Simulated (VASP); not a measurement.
# Mg3ZnTe4 (P3m1) in VASP: a series of runs, part 2 of 2

VASP 6.6.1. Earlier steps stand in the parts before.

**3. Relaxation of cell and atoms, PBE**

This run uses another cell than the first one, of 32.96 Å³/atom.

INCAR

```
ALGO = Normal ; EDIFF = 1E-6
EDIFFG = -0.01 ; ENCUT = 600
GGA = PE ; IBRION = 2
ISIF = 3 ; ISMEAR = 0
LASPH = T ; LCHARG = F
LREAL = F ; LWAVE = F
NELM = 100 ; NSW = 100
PREC = Accurate ; SIGMA = 0.02
```

KPOINTS

```
k-points
0
Gamma
  6 6 2
```

POSCAR

```
Mg3ZnTe4
1.0
    4.5237016585      0.0000000000      0.0000000000
   -2.2618508293      3.9176405554      0.0000000000
    0.0000000000      0.0000000000     14.8769582207
Mg Zn Te
3 1 4
Direct
    0.3333333333      0.6666666667      0.0048255353
    0.3333333333      0.6666666667      0.4958174753
    0.6666666667      0.3333333333      0.7503686152
    0.6666666667      0.3333333333      0.2503074587
    0.3333333333      0.6666666667      0.1944279787
    0.3333333333      0.6666666667      0.6845466824
    0.6666666667      0.3333333333      0.4307251672
    0.6666666667      0.3333333333      0.9389810871
```

Potentials or basis: VASP PAW PBE potentials, release 64 (Mg, Zn, Te).

Started as:

```sh
$ cat potpaw_PBE.64/Mg/POTCAR potpaw_PBE.64/Zn/POTCAR potpaw_PBE.64/Te/POTCAR > POTCAR
$ mpirun -np 1 vasp_std > vasp.out
```

OUTCAR:

```text
EDIFF = 1E-6
   EDIFFG = -0.01
   ENCUT = 600
   GGA = PE
   IBRION = 2
   ISIF = 3
   ISMEAR = 0
   LASPH = T
   LREAL = F
   NELM = 100
   NSW = 100
   PREC = Accurate

 ion  position               nearest neighbor table
   1  0.333  0.667  0.005-   8 2.79   8 2.79   8 2.79   5 2.82
   2  0.333  0.667  0.496-   7 2.79   7 2.79   7 2.79   6 2.81
   3  0.667  0.333  0.750-   6 2.79   6 2.79   6 2.79   8 2.81
   4  0.667  0.333  0.250-   7 2.68   5 2.74   5 2.74   5 2.74
   5  0.333  0.667  0.194-   4 2.74   4 2.74   4 2.74   1 2.82
   6  0.333  0.667  0.685-   3 2.79   3 2.79   3 2.79   2 2.81
   7  0.667  0.333  0.431-   4 2.68   2 2.79   2 2.79   2 2.79
   8  0.667  0.333  0.939-   1 2.79   1 2.79   1 2.79   3 2.81

  LATTYP: Found a hexagonal cell.
 ALAT       =     4.5237016585
 C/A-ratio  =     3.2886691793

  Lattice vectors:

 A1 = (   4.5237016585,   0.0000000000,   0.0000000000)
 A2 = (  -2.2618508293,   3.9176405554,   0.0000000000)
 A3 = (   0.0000000000,   0.0000000000,  14.8769582207)

Analysis of symmetry for initial positions (statically):
=====================================================================
 Subroutine PRICEL returns:
 Original cell was already a primitive cell.

 Routine SETGRP: Setting up the symmetry group for a
 hexagonal supercell.

 Subroutine GETGRP returns: Found  6 space group operations
 (whereof  6 operations were pure point group operations)
 out of a pool of 24 trial point group operations.

The static configuration has the point symmetry C_3v.

Analysis of symmetry for dynamics (positions and initial velocities):
=====================================================================
 Subroutine PRICEL returns:
 Original cell was already a primitive cell.

 Routine SETGRP: Setting up the symmetry group for a
 hexagonal supercell.

 Subroutine GETGRP returns: Found  6 space group operations
 (whereof  6 operations were pure point group operations)
 out of a pool of 24 trial point group operations.

The dynamic configuration has the point symmetry C_3v.

 Subroutine INISYM returns: Found  6 space group operations
 (whereof  6 operations are pure point group operations),
 and found     1 'primitive' translations

----------------------------------------------------------------------------------------

                                     Primitive cell

  volume of cell :     263.6530

  direct lattice vectors                    reciprocal lattice vectors
     4.523701659  0.000000000  0.000000000     0.221057902  0.127627839  0.000000000
    -2.261850829  3.917640555  0.000000000     0.000000000  0.255255679  0.000000000
     0.000000000  0.000000000 14.876958221     0.000000000  0.000000000  0.067218042

  length of vectors
     4.523701659  4.523701659 14.876958221     0.255255679  0.255255679  0.067218042

  position of ions in fractional coordinates (direct lattice)
     0.333333333  0.666666667  0.004825535
     0.333333333  0.666666667  0.495817475
     0.666666667  0.333333333  0.750368615
     0.666666667  0.333333333  0.250307459
     0.333333333  0.666666667  0.194427979
     0.333333333  0.666666667  0.684546682
     0.666666667  0.333333333  0.430725167
     0.666666667  0.333333333  0.938981087

  ion indices of the primitive-cell ions
   primitive index   ion index
                 1           1
                 2           2
                 3           3
                 4           4
[... 23 lines left out ...]
  Shift w.r.t. Gamma in fractional coordinates (k-lattice)
     0.000000000  0.000000000  0.000000000

 Subroutine IBZKPT returns following result:
 ===========================================

 Found     14 irreducible k-points:

 Following reciprocal coordinates:
            Coordinates               Weight
  0.000000  0.000000  0.000000      1.000000
  0.166667 -0.000000  0.000000      6.000000
  0.333333 -0.000000  0.000000      6.000000
  0.500000 -0.000000  0.000000      3.000000
  0.166667  0.166667  0.000000      6.000000
  0.333333  0.166667  0.000000     12.000000
  0.333333  0.333333  0.000000      2.000000
  0.000000  0.000000  0.500000      1.000000
  0.166667 -0.000000  0.500000      6.000000
  0.333333 -0.000000  0.500000      6.000000
  0.500000 -0.000000  0.500000      3.000000
  0.166667  0.166667  0.500000      6.000000
  0.333333  0.166667  0.500000     12.000000
  0.333333  0.333333  0.500000      2.000000
   k-points           NKPTS =     14   k-points in BZ     NKDIM =     14   number of bands    NBANDS=     26
   number of dos      NEDOS =    301   number of ions     NIONS =      8
   total plane-waves  NPLWV = 155520
   dimension x,y,z NGX =    36 NGY =   36 NGZ =  120
   dimension x,y,z NGXF=    72 NGYF=   72 NGZF=  240
   ions per type =               3   1   4
   NGX,Y,Z   is equivalent  to a cutoff of  13.23, 13.23, 13.41 a.u.
   NGXF,Y,Z  is equivalent  to a cutoff of  26.46, 26.46, 26.82 a.u.
 SYSTEM =  unknown system
   PREC   = accura    normal or accurate (medium, high low for compatibility)
   ISTART =      0    job   : 0-new  1-cont  2-samecut
   ICHARG =      2    charge: 1-file 2-atom 10-const
   ISPIN  =      1    spin polarized calculation?
   LNONCOLLINEAR =      F non collinear calculations
   LSORBIT =      F    spin-orbit coupling
   LASPH  =      T    aspherical Exc in radial PAW
   ENCUT  =  600.0 eV  44.10 Ry    6.64 a.u.   9.03  9.03 29.71*2*pi/ulx,y,z
   NELM   =    100;   NELMIN=  2; NELMDL= -5     # of ELM steps
   EDIFF  = 0.1E-05   stopping-criterion for ELM
   LREAL  =      F    real-space projection
   EDIFFG = -.1E-01   stopping-criterion for IOM
   NSW    =    100    number of steps for IOM
   IBRION =      2    ionic relax: 0-MD 1-quasi-New 2-CG
   NFREE  =      1    steps in history (QN), initial steepest desc. (CG)
   ISIF   =      3    stress and relaxation
   ISYM   =      2    0-nonsym 1-usesym 2-fastsym
   POTIM  = 0.5000    time-step for ionic-motion
   TEBEG  =    0.0;   TEEND  =   0.0 temperature during run
   PSTRESS=    0.0 pullay stress
   NELECT =      42.0000    total number of electrons
   NUPDOWN=      -1.0000    fix difference up-down
   EMIN   =  10.00;   EMAX   =-10.00  energy-range for DOS
   EFERMI =   0.00;   METHOD = LEGACY
   ISMEAR =     0;   SIGMA  =   0.02  broadening in eV -4-tet -1-fermi 0-gaus
   EFERMI_NEDOS =   21; number of points for ismear=-14 and -15
   IALGO  =     38    algorithm
   IMIX   =      4    mixing-type and parameters
     AMIX     =   0.40;   BMIX     =  1.00
     AMIX_MAG =   1.60;   BMIX_MAG =  1.00
  volume/ion in A,a.u.               =      32.96       222.40
  Fermi-wavevector in a.u.,A,eV,Ry     =   0.887456  1.677049 10.715661  0.787579
  Thomas-Fermi vector in A             =   2.008757
   LORBIT       =      0    0 simple, 1 ext, 2 COOP (PROOUT), +10 PAW based schemes
   GGA     = PE    functional components
   LHFCALC =     F    Hartree Fock is set to
   AEXX    =    0.0000 exact exchange contribution
   IVDW    =     0    specifies the selected vdW correction
   LEPSILON=     F    determine dielectric tensor
   LRPA    =     F    only Hartree local field effects (RPA)
 conjugate gradient relaxation of ions
 non-spin polarized calculation
 Gauss-broadening in eV      SIGMA  =   0.02
  energy-cutoff  :      600.00
  volume of cell :      263.65
 maximum number of plane-waves:      8865
   NGX = 19   NGY = 19   NGZ = 59

--------------------------------------- Ionic step        1  -------------------------------------------

 number of electron      42.0000015 magnetization

 Free energy of the ion-electron system (eV)
  ---------------------------------------------------
  ext. energy  EPLUGINS =         0.00000000
  ---------------------------------------------------
  free energy    TOTEN  =       -24.29010270 eV

  energy without entropy =      -24.29010270  energy(sigma->0) =      -24.29010270

------------------------ aborting loop because EDIFF is reached ----------------------------------------

  FORCE on cell =-STRESS in cart. coord.  units (eV):
  Direction    XX          YY          ZZ          XY          YZ          ZX
  --------------------------------------------------------------------------------------
  -------------------------------------------------------------------------------------
  Total        0.5115905      0.5115905      0.5000549     -0.0000000      0.0000000      0.0000000
  in kB        3.1088545      3.1088545      3.0387544     -0.0000000      0.0000000      0.0000000
  external PRESSURE =       3.0854878 kB  Pullay stress =       0.0000000 kB
[... 197 lines left out ...]
--------------------------------------- Ionic step        6  -------------------------------------------

 number of electron      42.0000018 magnetization

 Free energy of the ion-electron system (eV)
  ---------------------------------------------------
  ext. energy  EPLUGINS =         0.00000000
  ---------------------------------------------------
  free energy    TOTEN  =       -24.29229553 eV

  energy without entropy =      -24.29229553  energy(sigma->0) =      -24.29229553

 E-fermi :   2.1598     XC(G=0):  -7.9846

 val. band max:        2.0435467654   @ k =   0.0000   0.0000   0.0000
 cond. band min:       3.5182766504   @ k =   0.0000   0.0000   0.0000
 fundamental gap:      1.4747298850
 Fermi energy:         2.1598329046

 k-point     1 :       0.0000    0.0000    0.0000
  band No.  band energies     occupation
      1      -8.5472      2.00000
      2      -8.1972      2.00000
      3      -8.1216      2.00000
      4      -7.8370      2.00000
      5      -4.2390      2.00000
      6      -4.2390      2.00000
[... 430 lines left out ...]
  FREE ENERGIE OF THE ION-ELECTRON SYSTEM (eV)
  ---------------------------------------------------
  free  energy   TOTEN  =       -24.2922955258 eV

  energy  without entropy=      -24.2922955258  energy(sigma->0) =      -24.29229553

 reached required accuracy - stopping structural energy minimisation
```

Wall time 4.1 min (1 thread of Intel Xeon Platinum 8488C (Sapphire Rapids), shared host); peak memory 0.51 GiB.

What came out:

```
Free energy                           : -24.2923 eV
Relaxed volume                        : 33.25 Å³/atom
Relaxed cell                          : a = 4.538 Å, b = 4.538 Å, c = 14.914 Å, α = 90.00°, β = 90.00°, γ = 120.00°
Space group after relaxing (to 0.1 Å) : P3m1 (No. 156)
Energy gained by relaxing             : 0.3 meV/atom
Ionic steps                           : 6
Pressure after relaxing               : 0.0 GPa
Largest force after relaxing          : 0.008 eV/Å
Band gap on the k mesh                : 1.47 eV
```

Forces on the atoms (eV/Å):
```
Mg   0.000  0.000  0.002
Mg   0.000  0.000 -0.007
Mg   0.000  0.000  0.002
Zn   0.000  0.000 -0.007
Te   0.000  0.000  0.003
Te   0.000  0.000 -0.003
Te   0.000  0.000  0.008
Te   0.000  0.000  0.001
```

The path:
| step | energy change (eV) | largest force (eV/Å) | pressure (GPa) | volume (Å³) |
| --- | --- | --- | --- | --- |
| 1 | 0.0000 | 0.0142 | 0.31 | 263.65 |
| 2 | -0.0021 | 0.0129 | -0.02 | 266.08 |
| 3 | -0.0021 | 0.0128 | 0.00 | 265.92 |
| 4 | -0.0021 | 0.0128 | -0.01 | 265.97 |
| 5 | -0.0022 | 0.0108 | -0.01 | 265.97 |
| 6 | -0.0022 | 0.0076 | -0.01 | 265.98 |

Final structure:
```cif
data_structure
_symmetry_space_group_name_H-M 'P 1'
_symmetry_Int_Tables_number 1
_cell_length_a 4.5379
_cell_length_b 4.5379
_cell_length_c 14.9139
_cell_angle_alpha 90.000
_cell_angle_beta 90.000
_cell_angle_gamma 120.000
_cell_volume 265.98
loop_
_atom_site_label
_atom_site_type_symbol
_atom_site_fract_x
_atom_site_fract_y
_atom_site_fract_z
_atom_site_occupancy
Mg1 Mg 0.33333 0.66667 0.00476 1
Mg2 Mg 0.33333 0.66667 0.49566 1
Mg3 Mg 0.66667 0.33333 0.75028 1
Zn1 Zn 0.66667 0.33333 0.25041 1
Te1 Te 0.33333 0.66667 0.19454 1
Te2 Te 0.33333 0.66667 0.68464 1
Te3 Te 0.66667 0.33333 0.43058 1
Te4 Te 0.66667 0.33333 0.93913 1
```

Caveat: spin-orbit coupling is left out, which moves the levels of the heavy elements. A k mesh can miss the band edges.
